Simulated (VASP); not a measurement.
# Cl (Fm-3m) in VASP: a series of runs

Runs on Cl. Level: PBE. Tasks: single point, relaxation of cell and atoms.

All numbers are computed with VASP 6.6.1; they aren't measurements. Logs are shortened: lines on timing, memory, paths and dates and some standing lists are left out, and cuts for length are marked.

### Step 1. The cell of the first run

The structure is cubic, space group Fm-3m (No. 225). The conventional cell has a = 4.101 Å, b = 4.101 Å, c = 4.101 Å, α = 90.00°, β = 90.00°, γ = 90.00°. Cl (site symmetry m-3m) has 12 Cl at 2.90 Å within 3.8 Å.

### Step 2. Single point, PBE

INCAR

```
ALGO = Normal ; EDIFF = 1E-6
ENCUT = 500 ; GGA = PE
GGA_COMPAT = F ; ISIF = 2
ISMEAR = -1 ; LASPH = T
LCHARG = F ; LREAL = F
LWAVE = F ; NBANDS = 10
NELM = 120 ; PREC = Accurate
SIGMA = 0.05
```

KPOINTS

```
k-points
0
Gamma
  16 16 16
```

POSCAR

```
Cl
1.0
    0.0000000000      2.0505866996      2.0505866996
    2.0505866996      0.0000000000      2.0505866996
    2.0505866996      2.0505866996      0.0000000000
Cl
1
Direct
    0.0000000000      0.0000000000      0.0000000000
```

Potentials or basis: VASP PAW PBE potentials, release 64 (Cl).

On the command line:

```bash
$ cat potpaw_PBE.64/Cl/POTCAR > POTCAR
$ mpirun -np 1 vasp_std > vasp.out
```

OUTCAR:

```text
EDIFF = 1E-6
   ENCUT = 500
   GGA = PE
   ISIF = 2
   ISMEAR = -1
   LASPH = T
   LREAL = F
   NELM = 120
   PREC = Accurate

 ion  position               nearest neighbor table
   1  0.000  0.000  0.000-

  LATTYP: Found a face centered cubic cell.
 ALAT       =     4.1011733992

  Lattice vectors:

 A1 = (   0.0000000000,   2.0505866996,   2.0505866996)
 A2 = (   2.0505866996,   0.0000000000,   2.0505866996)
 A3 = (   2.0505866996,   2.0505866996,   0.0000000000)

Analysis of symmetry for initial positions (statically):
=====================================================================
 Subroutine PRICEL returns:
 Original cell was already a primitive cell.

 Routine SETGRP: Setting up the symmetry group for a
 face centered cubic supercell.

 Subroutine GETGRP returns: Found 48 space group operations
 (whereof 48 operations were pure point group operations)
 out of a pool of 48 trial point group operations.

The static configuration has the point symmetry O_h .

Analysis of symmetry for dynamics (positions and initial velocities):
=====================================================================
 Subroutine PRICEL returns:
 Original cell was already a primitive cell.

 Routine SETGRP: Setting up the symmetry group for a
 face centered cubic supercell.

 Subroutine GETGRP returns: Found 48 space group operations
 (whereof 48 operations were pure point group operations)
 out of a pool of 48 trial point group operations.

The dynamic configuration has the point symmetry O_h .

 Subroutine INISYM returns: Found 48 space group operations
 (whereof 48 operations are pure point group operations),
 and found     1 'primitive' translations

----------------------------------------------------------------------------------------

                                     Primitive cell

  volume of cell :      17.2450

  direct lattice vectors                    reciprocal lattice vectors
     0.000000000  2.050586700  2.050586700    -0.243832655  0.243832655  0.243832655
     2.050586700  0.000000000  2.050586700     0.243832655 -0.243832655  0.243832655
     2.050586700  2.050586700  0.000000000     0.243832655  0.243832655 -0.243832655

  length of vectors
     2.899967521  2.899967521  2.899967521     0.422330548  0.422330548  0.422330548

  position of ions in fractional coordinates (direct lattice)
     0.000000000  0.000000000  0.000000000

  ion indices of the primitive-cell ions
   primitive index   ion index
                 1           1

----------------------------------------------------------------------------------------

 KPOINTS: k-points

Automatic generation of k-mesh.
 Grid dimensions read from file:
 generate k-points for:   16   16   16

 Generating k-lattice:

  Cartesian coordinates                     Fractional coordinates (reciprocal lattice)
    -0.015239541  0.015239541  0.015239541     0.062500000  0.000000000  0.000000000
     0.015239541 -0.015239541  0.015239541     0.000000000  0.062500000  0.000000000
     0.015239541  0.015239541 -0.015239541     0.000000000  0.000000000  0.062500000

  Length of vectors
     0.026395659  0.026395659  0.026395659

  Shift w.r.t. Gamma in fractional coordinates (k-lattice)
     0.000000000  0.000000000  0.000000000

 Subroutine IBZKPT returns following result:
 ===========================================

 Found    145 irreducible k-points:

 Following reciprocal coordinates:
            Coordinates               Weight
  0.000000  0.000000  0.000000      1.000000
  0.062500  0.000000  0.000000      8.000000
  0.125000  0.000000  0.000000      8.000000
  0.187500  0.000000  0.000000      8.000000
  0.250000  0.000000  0.000000      8.000000
  0.312500  0.000000  0.000000      8.000000
[... 16 lines left out ...]
 -0.125000  0.062500  0.000000     24.000000
 -0.062500  0.062500  0.000000     12.000000
 [... further k-points ...]
   k-points           NKPTS =    145   k-points in BZ     NKDIM =    145   number of bands    NBANDS=     10
   number of dos      NEDOS =    301   number of ions     NIONS =      1
   total plane-waves  NPLWV =  13824
   dimension x,y,z NGX =    24 NGY =   24 NGZ =   24
   dimension x,y,z NGXF=    48 NGYF=   48 NGZF=   48
   ions per type =               1
   NGX,Y,Z   is equivalent  to a cutoff of  13.76, 13.76, 13.76 a.u.
   NGXF,Y,Z  is equivalent  to a cutoff of  27.52, 27.52, 27.52 a.u.
 SYSTEM =  unknown system
   PREC   = accura    normal or accurate (medium, high low for compatibility)
   ISTART =      0    job   : 0-new  1-cont  2-samecut
   ICHARG =      2    charge: 1-file 2-atom 10-const
   ISPIN  =      1    spin polarized calculation?
   LNONCOLLINEAR =      F non collinear calculations
   LSORBIT =      F    spin-orbit coupling
   LASPH  =      T    aspherical Exc in radial PAW
   ENCUT  =  500.0 eV  36.75 Ry    6.06 a.u.   5.29  5.29  5.29*2*pi/ulx,y,z
   NELM   =    120;   NELMIN=  2; NELMDL= -5     # of ELM steps
   EDIFF  = 0.1E-05   stopping-criterion for ELM
   LREAL  =      F    real-space projection
   EDIFFG = 0.1E-04   stopping-criterion for IOM
   NSW    =      0    number of steps for IOM
   IBRION =     -1    ionic relax: 0-MD 1-quasi-New 2-CG
   NFREE  =      0    steps in history (QN), initial steepest desc. (CG)
   ISIF   =      2    stress and relaxation
   ISYM   =      2    0-nonsym 1-usesym 2-fastsym
   POTIM  = 0.5000    time-step for ionic-motion
   TEBEG  =    0.0;   TEEND  =   0.0 temperature during run
   PSTRESS=    0.0 pullay stress
   NELECT =       7.0000    total number of electrons
   NUPDOWN=      -1.0000    fix difference up-down
   EMIN   =  10.00;   EMAX   =-10.00  energy-range for DOS
   EFERMI =   0.00;   METHOD = LEGACY
   ISMEAR =    -1;   SIGMA  =   0.05  broadening in eV -4-tet -1-fermi 0-gaus
   EFERMI_NEDOS =   21; number of points for ismear=-14 and -15
   IALGO  =     38    algorithm
   IMIX   =      4    mixing-type and parameters
     AMIX     =   0.40;   BMIX     =  1.00
     AMIX_MAG =   1.60;   BMIX_MAG =  1.00
  volume/ion in A,a.u.               =      17.25       116.38
  Fermi-wavevector in a.u.,A,eV,Ry     =   1.212140  2.290612 19.990807  1.469283
  Thomas-Fermi vector in A             =   2.347633
   LORBIT       =      0    0 simple, 1 ext, 2 COOP (PROOUT), +10 PAW based schemes
   GGA     = PE    functional components
   LHFCALC =     F    Hartree Fock is set to
   AEXX    =    0.0000 exact exchange contribution
   IVDW    =     0    specifies the selected vdW correction
   LEPSILON=     F    determine dielectric tensor
   LRPA    =     F    only Hartree local field effects (RPA)
 non-spin polarized calculation
  energy-cutoff  :      500.00
  volume of cell :       17.25
 maximum number of plane-waves:       452
 NGX is ok and might be reduce to    24

 number of electron       6.9999999 magnetization

 Free energy of the ion-electron system (eV)
  ---------------------------------------------------
  ext. energy  EPLUGINS =         0.00000000
  ---------------------------------------------------
  free energy    TOTEN  =        -0.81678143 eV

  energy without entropy =       -0.80571397  energy(sigma->0) =       -0.81124770

 E-fermi :   4.3572     XC(G=0): -10.6029

 val. band max:        4.3491936981   @ k =   0.3750   0.1250   0.0000
 cond. band min:       4.3633416661   @ k =  -0.4375   0.0625   0.0000
 fundamental gap:      0.0141479680
 Fermi energy:         4.3571690342

 k-point     1 :       0.0000    0.0000    0.0000
  band No.  band energies     occupation
      1     -12.5339      2.00000
      2       5.5103      0.00000
      3       5.5103      0.00000
      4       5.5103      0.00000
      5      16.0061      0.00000
      6      18.3293      0.00000
      7      18.3293      0.00000
      8      18.3293      0.00000
      9      22.9877      0.00000
     10      22.9877      0.00000

 k-point     2 :       0.0625    0.0000    0.0000
  band No.  band energies     occupation
      1     -12.4648      2.00000
      2       5.1602      0.00000
      3       5.4724      0.00000
      4       5.4724      0.00000
      5      16.2548      0.00000
      6      18.1337      0.00000
      7      18.4493      0.00000
      8      18.4493      0.00000
      9      22.7603      0.00000
     10      22.7603      0.00000

 k-point     3 :       0.1250    0.0000    0.0000
  band No.  band energies     occupation
      1     -12.2609      2.00000
      2       4.2398      1.82538
      3       5.3682      0.00000
      4       5.3682      0.00000
      5      16.5428      0.00000
      6      18.0882      0.00000
      7      18.7393      0.00000
      8      18.7393      0.00000
      9      22.3018      0.00000
     10      22.3018      0.00000

 k-point     4 :       0.1875    0.0000    0.0000
  band No.  band energies     occupation
      1     -11.9332      2.00000
      2       3.0008      2.00000
      3       5.2206      0.00000
      4       5.2206      0.00000
      5      16.1456      0.00000
      6      18.9473      0.00000
      7      18.9473      0.00000
      8      18.9791      0.00000
      9      22.1054      0.00000
     10      22.1054      0.00000
[... 222 lines left out ...]
 k-point    22 :      -0.1875    0.0625    0.0000
  band No.  band energies     occupation
      1     -11.7428      2.00000
      2       2.5350      2.00000
      3       4.7706      0.00051
      4       5.2912      0.00000
      5      16.1953      0.00000
      6      18.6314      0.00000
      7      19.0081      0.00000
      8      19.3105      0.00000
      9      21.2941      0.00000
     10      23.2827      0.00000

 k-point    23 :      -0.1250    0.0625    0.0000
  band No.  band energies     occupation
      1     -12.1053      2.00000
      2       3.7692      1.99998
      3       4.9921      0.00001
      4       5.4204      0.00000
      5      16.7401      0.00000
      6      17.8089      0.00000
      7      18.8660      0.00000
      8      19.1928      0.00000
      9      21.4394      0.00000
     10      22.8130      0.00000

 k-point    24 :      -0.0625    0.0625    0.0000
  band No.  band energies     occupation
      1     -12.3508      2.00000
      2       4.7182      0.00146
      3       5.2413      0.00000
      4       5.4863      0.00000
      5      16.6045      0.00000
      6      17.7706      0.00000
      7      18.5663      0.00000
      8      18.8282      0.00000
      9      22.0969      0.00000
     10      22.8274      0.00000

 [... further k-points ...]

------------------------ aborting loop because EDIFF is reached ----------------------------------------

  FORCE on cell =-STRESS in cart. coord.  units (eV):
  Direction    XX          YY          ZZ          XY          YZ          ZX
  --------------------------------------------------------------------------------------
  -------------------------------------------------------------------------------------
  Total        1.1626996      1.1626996      1.1626996      0.0000000      0.0000000     -0.0000000
  in kB      108.0223683    108.0223683    108.0223683      0.0000000      0.0000000     -0.0000000
  external PRESSURE =     108.0223683 kB  Pullay stress =       0.0000000 kB

 VOLUME and BASIS-vectors are now :
 -----------------------------------------------------------------------------
  energy-cutoff  :      500.00
  volume of cell :       17.25
      direct lattice vectors                 reciprocal lattice vectors
     0.000000000  2.050586700  2.050586700    -0.243832655  0.243832655  0.243832655
     2.050586700  0.000000000  2.050586700     0.243832655 -0.243832655  0.243832655
     2.050586700  2.050586700  0.000000000     0.243832655  0.243832655 -0.243832655

 POSITION                                       TOTAL-FORCE (eV/Angst)
 -----------------------------------------------------------------------------------
      0.00000      0.00000      0.00000         0.000000      0.000000      0.000000
 -----------------------------------------------------------------------------------
    total drift:                                0.000000      0.000000      0.000000

  FREE ENERGIE OF THE ION-ELECTRON SYSTEM (eV)
  ---------------------------------------------------
  free  energy   TOTEN  =        -0.8167814305 eV

  energy  without entropy=       -0.8057139684  energy(sigma->0) =       -0.81124770
```

It took 11 s on 1 thread of Intel Xeon 8481C, shared host; peak memory 0.14 GiB.

What came out:

* Free energy: -0.8168 eV
* Pressure: 10.8 GPa
* Band gap on the k mesh: zero (an odd number of electrons rules out a gap without spin polarisation)

Caveat: the cell stands under pressure; an odd number of electrons without spin polarisation forces a metal; a magnetic or distorted state may lie lower.

### Step 3. Relaxation of cell and atoms, PBE, target pressure 11 GPa, at which the enthalpy is minimised

INCAR

```
SYSTEM = Cl
PREC = Accurate
ENCUT = 500
EDIFF = 1E-7
ISMEAR = -1
SIGMA = 0.05
LREAL = .False.
LASPH = .True.
NELM = 120
ALGO = Normal
ISIF = 3
LWAVE = .False.
LCHARG = .False.
GGA = PE
IBRION = 2
NSW = 32
EDIFFG = -0.005
PSTRESS = 110.0
GGA_COMPAT = .False.
NELMIN = 4
```

KPOINTS

```
regular mesh
0
Gamma
  16 16 16
  0 0 0
```

POSCAR is that of step 2.

Potentials or basis: VASP PAW PBE potentials, release 64 (Cl).

On the command line:

```bash
$ cat potpaw_PBE.64/Cl/POTCAR > POTCAR
$ mpirun -np 1 vasp_std > vasp.out
```

OUTCAR:

```text
SYSTEM = Cl
   PREC = Accurate
   ENCUT = 500
   EDIFF = 1E-7
   ISMEAR = -1
   LREAL = .False.
   LASPH = .True.
   NELM = 120
   ISIF = 3
   GGA = PE
   IBRION = 2
   NSW = 32
   EDIFFG = -0.005
   PSTRESS = 110.0
   NELMIN = 4

 ion  position               nearest neighbor table
   1  0.000  0.000  0.000-

  LATTYP: Found a face centered cubic cell.
 ALAT       =     4.1011733992

  Lattice vectors:

 A1 = (   0.0000000000,   2.0505866996,   2.0505866996)
 A2 = (   2.0505866996,   0.0000000000,   2.0505866996)
 A3 = (   2.0505866996,   2.0505866996,   0.0000000000)

Analysis of symmetry for initial positions (statically):
=====================================================================
 Subroutine PRICEL returns:
[... 253 lines left out ...]

 E-fermi :   4.3925     XC(G=0): -10.6157

 val. band max:        4.3844884109   @ k =   0.3750   0.1250   0.0000
 cond. band min:       4.3989217799   @ k =  -0.4375   0.0625   0.0000
 fundamental gap:      0.0144333690
 Fermi energy:         4.3925128411

 k-point     1 :       0.0000    0.0000    0.0000
  band No.  band energies     occupation
      1     -12.5210      2.00000
      2       5.5508      0.00000
      3       5.5508      0.00000
      4       5.5508      0.00000
      5      16.0662      0.00000
      6      18.3627      0.00000
      7      18.3627      0.00000
[... 221 lines left out ...]
 k-point    24 :      -0.0625    0.0625    0.0000
  band No.  band energies     occupation
      1     -12.3371      2.00000
      2       4.7561      0.00139
      3       5.2804      0.00000
      4       5.5268      0.00000
      5      16.6643      0.00000
      6      17.8036      0.00000
      7      18.6001      0.00000

 [... further k-points ...]

------------------------ aborting loop because EDIFF is reached ----------------------------------------

  FORCE on cell =-STRESS in cart. coord.  units (eV):
  Direction    XX          YY          ZZ          XY          YZ          ZX
  --------------------------------------------------------------------------------------
  -------------------------------------------------------------------------------------
  Total        1.1812060      1.1812060      1.1812060      0.0000000     -0.0000000      0.0000000
  in kB      110.0149231    110.0149231    110.0149231      0.0000000     -0.0000000      0.0000000
  external PRESSURE =       0.0149231 kB  Pullay stress =     110.0000000 kB
[... 20 lines left out ...]
  energy  without entropy=       -0.8028527011  energy(sigma->0) =       -0.80836048

  enthalpy is  TOTEN    =         0.3671774832 eV   P V=        1.1810457325

 reached required accuracy - stopping structural energy minimisation
```

OSZICAR:

```text
N       E                     dE             d eps       ncg     rms          rms(c)
DAV:   1     0.200571477838E+02    0.20057E+02   -0.31363E+03  2065   0.757E+02
DAV:   2    -0.442554526521E+00   -0.20500E+02   -0.20142E+02  2870   0.114E+02
[... 16 lines left out ...]
   2 F= 0.36717911E+00 E0= 0.37268057E+00  d E =-.252808E-04
       N       E                     dE             d eps       ncg     rms          rms(c)
DAV:   1    -0.813879340288E+00   -0.73002E-03   -0.30463E-04  2114   0.145E-01    0.202E-02
DAV:   2    -0.813870892542E+00    0.84477E-05   -0.14012E-05  2583   0.303E-02    0.822E-03
DAV:   3    -0.813868815666E+00    0.20769E-05   -0.76884E-06  2205   0.204E-02    0.728E-03
DAV:   4    -0.813868174846E+00    0.64082E-06   -0.68427E-08  1673   0.274E-03    0.688E-04
DAV:   5    -0.813868249337E+00   -0.74491E-07   -0.13708E-08  1379   0.103E-03
   3 F= 0.36717748E+00 E0= 0.37268526E+00  d E =-.269077E-04
```

CONTCAR:

```text
Cl
   1.00000000000000
    -0.0000000000000000    2.0488879366156261    2.0488879366156261
     2.0488879366156261    0.0000000000000000    2.0488879366156261
     2.0488879366156261    2.0488879366156261    0.0000000000000000
  Cl
     1
Direct
     0.0000000000000000    0.0000000000000000    0.0000000000000000

  0.00000000E+00  0.00000000E+00  0.00000000E+00
```

It took 18 s on 1 thread of Intel Xeon 8481C, shared host; peak memory 0.14 GiB.

What came out:

| Item | Value |
| --- | --- |
| Free energy | -0.8139 eV |
| Relaxed volume | 17.20 Å³/atom |
| Relaxed cell | a = 2.898 Å, b = 2.898 Å, c = 2.898 Å, α = 60.00°, β = 60.00°, γ = 60.00° |
| Space group after relaxing (to 0.1 Å) | Fm-3m (No. 225) |
| Energy change on relaxing (the run minimises the enthalpy) | +2.9 meV/atom |
| Ionic steps | 3 |
| Pressure after relaxing | 11.0 GPa |
| Band gap on the k mesh | zero (an odd number of electrons rules out a gap without spin polarisation) |

Step by step:
```
step  energy change (eV)  largest force (eV/Å)  pressure (GPa)  volume (Å³)
   1              0.0000                0.0000           10.80        17.25
   2              0.0036                0.0000           11.05        17.19
   3              0.0029                0.0000           11.00        17.20
```

Final structure:
```
CELL_PARAMETERS angstrom
0.00000 2.04889 2.04889
2.04889 0.00000 2.04889
2.04889 2.04889 0.00000
ATOMIC_POSITIONS crystal
Cl 0.00000 0.00000 0.00000
```

Levels at points of the mesh, in eV from the Fermi level:
```csv
k point,band 1,band 2,band 3,band 4,band 5,band 6,band 7
"(0.00, 0.00, 0.00)",-16.91,1.16,1.16,1.16,11.67,13.97,13.97
"(0.50, 0.00, 0.00)",-14.37,-6.13,0.32,0.32,10.05,13.29,13.29
"(0.50, 0.50, 0.00)",-13.46,-5.42,-1.42,-1.42,7.28,8.37,22.44
```

Caveat: the cell is relaxed towards a set pressure, so the run minimises the enthalpy, not the energy; an odd number of electrons without spin polarisation forces a metal; a magnetic or distorted state may lie lower.
